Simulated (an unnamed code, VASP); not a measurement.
**One calculation of ZnAg, two programs**

Contents of POSCAR:

```
ZnAg
1.0
    3.1244080000      0.0000000000      0.0000000000
    0.0000000000      3.1244080000      0.0000000000
    0.0000000000      0.0000000000      3.1244080000
Ag Zn
1 1
Direct
    0.0000000000      0.0000000000      0.0000000000
    0.5000000000      0.5000000000      0.5000000000
```

File INCAR.step1:

```
SYSTEM = ZnAg
ALGO = Normal
EDIFF = 1E-5
ENCUT = 550
GGA = PE
GGA_COMPAT = .FALSE.
ISMEAR = -1
LASPH = .TRUE.
LCHARG = .FALSE.
LREAL = .FALSE.
LWAVE = .TRUE.
NBANDS = 18
NELM = 120
PREC = Accurate
SIGMA = 0.1
```

The input INCAR.step2:

```
SYSTEM = ZnAg
ALGO = Normal
EDIFF = 1E-6
ENCUT = 550
GGA_COMPAT = .FALSE.
ISIF = 2
ISMEAR = -1
ISTART = 1
LASPH = .TRUE.
LCHARG = .FALSE.
LMIXTAU = .TRUE.
LREAL = .FALSE.
LWAVE = .FALSE.
METAGGA = R2SCAN
NBANDS = 18
NELM = 120
PREC = Accurate
SIGMA = 0.1
```

KPOINTS

```
k-points
0
G
  11 11 11
  0 0 0
```

Input for the unnamed code:

```yaml
crystal:
  lattice:
    - [3.124408, 0.0, 0.0]
    - [0.0, 3.124408, 0.0]
    - [0.0, 0.0, 3.124408]
  atoms:
    - { symbol: Ag, position: [0.0, 0.0, 0.0] }
    - { symbol: Zn, position: [0.5, 0.5, 0.5] }
  symmetry: { tolerance: 0.0003 }
kpoints:
  mp_grid: { grid: [11, 11, 11], shift: [0, 0, 0] }
  band_path:
    path:
      - [0.0, 0.0, 0.0]
      - [0.0, 0.5, 0.0]
      - [0.5, 0.5, 0.0]
      - [0.0, 0.0, 0.0]
      - [0.5, 0.5, 0.5]
      - [0.0, 0.5, 0.0]
      - [0.5, 0.5, 0.5]
      - [0.5, 0.5, 0.0]
    npoints: 8
magnetization:
  spin_polarized: false
scf:
  occupations: { method: fermi_dirac }
  lower_state_search: "off"
  max_iter: 200
hamiltonian:
  pseudopotentials: { kind: paw }
  xc: r2scan
basis:
  ecutwfc: 500
  fft_grid_basis: typed
output:
  forces: true
  stress: true
  eigenvalues: true
  bader: true
  populations: true
  elf: true
  write_potential: true
  volumetric_format: npy
  dos:
    e_range: [-12, 8]
    de: 0.05
    projected: { site_lists: { Ag: [Ag], Zn: [Zn] } }
checkpoint:
  read: saved_state
```

Alike in both runs: task single point; functional r2SCAN; k mesh 11 × 11 × 11; no spin polarisation.

|  | VASP | unnamed code |
| --- | --- | --- |
| version | VASP 6.6.1 | unnamed code |
| potentials or method | VASP PAW PBE potentials, release 64 (Ag, Zn) | PAW plane waves |
| plane-wave cutoff (eV) | 550 | 500 |
| occupations | fermi-dirac, width 0.1 eV | fermi-dirac |
| valence electrons in the cell | 23 | 31 |

|  | VASP | unnamed code | unnamed code less VASP |
| --- | --- | --- | --- |
| pressure (GPa) | 1.9 | 1.7 | -0.26 |

VASP's potentials were made for PBE, not for r2SCAN. VASP's potentials hold 23 valence electrons a cell and the unnamed code's 31, so a difference there can come from the potentials and not from the codes.
